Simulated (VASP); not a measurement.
Wanted: the native input for a VASP 6.6.1 run.

```
Task                   : single point
Functional             : PBE
Potentials or basis    : VASP PAW PBE potentials, release 64 (Zn, Te, H, N)
Cutoff                 : 520 eV
k mesh                 : 7 × 5 × 4
Occupations            : fermi-dirac, width 0.05 eV
Spin                   : no spin polarisation
Dipole correction      : no
Further INCAR settings : LREAL = Auto; ALGO = Normal; EDIFF = 1e-06; NBANDS = 46
```

The structure of ZnTeH4N2 lies in POSCAR:

```
ZnTeH4N2
1.0
    4.2222000000      0.0000000000      0.0000000000
    0.0000000000      6.9057000000      0.0000000000
   -1.1333912842      0.0000000000      7.2146166778
Zn Te H N
2 2 8 4
Direct
    0.7729405237      0.9603022829      0.5484633143
    0.2270594763      0.4603022829      0.4515366857
    0.7775463188      0.3334481302      0.6322411794
    0.2224536812      0.8334481302      0.3677588206
    0.8096669393      0.6882194365      0.7962943611
    0.1903330607      0.1882194365      0.2037056389
    0.0841021921      0.8535236332      0.8743904985
    0.9158978079      0.3535236332      0.1256095015
    0.6097754584      0.0523552214      0.9098448238
    0.3902245416      0.5523552214      0.0901551762
    0.7259288933      0.8868648204      0.0678808518
    0.2740711067      0.3868648204      0.9321191482
    0.8468405464      0.8347982194      0.8147254899
    0.1531594536      0.3347982194      0.1852745101
    0.6237168255      0.9051882560      0.9312631913
    0.3762831745      0.4051882560      0.0687368087
```

These files were run (other wordings do the same):

INCAR

```
PREC = Accurate
ENCUT = 520
EDIFF = 1E-6
ISMEAR = -1
SIGMA = 0.05
LREAL = Auto
LASPH = True
NELM = 60
ALGO = Normal
ISIF = 2
LWAVE = False
LCHARG = True
GGA = PE
LELF = True
LVHAR = True
NBANDS = 46
```

KPOINTS

```
Automatic mesh
0
Gamma
  7 5 4
```

Potentials or basis: VASP PAW PBE potentials, release 64 (Zn, Te, H, N).

Launch:

```sh
$ cat potpaw_PBE.64/Zn/POTCAR potpaw_PBE.64/Te/POTCAR potpaw_PBE.64/H/POTCAR potpaw_PBE.64/N/POTCAR > POTCAR
$ mpirun -np 1 vasp_std > vasp.out
```

Results of the run:

```yaml
Pressure: 0.9 GPa
Largest_force: 0.068 eV/Å
Band_gap_on_the_k_mesh: 2.32 eV
```

Caveat: spin-orbit coupling is left out, which moves the levels of the heavy elements.

Run time: 6.3 min on 1 thread of Intel(R) Xeon(R) 6975P-C (Granite Rapids), with other jobs on the host, peak memory 0.45 GiB.
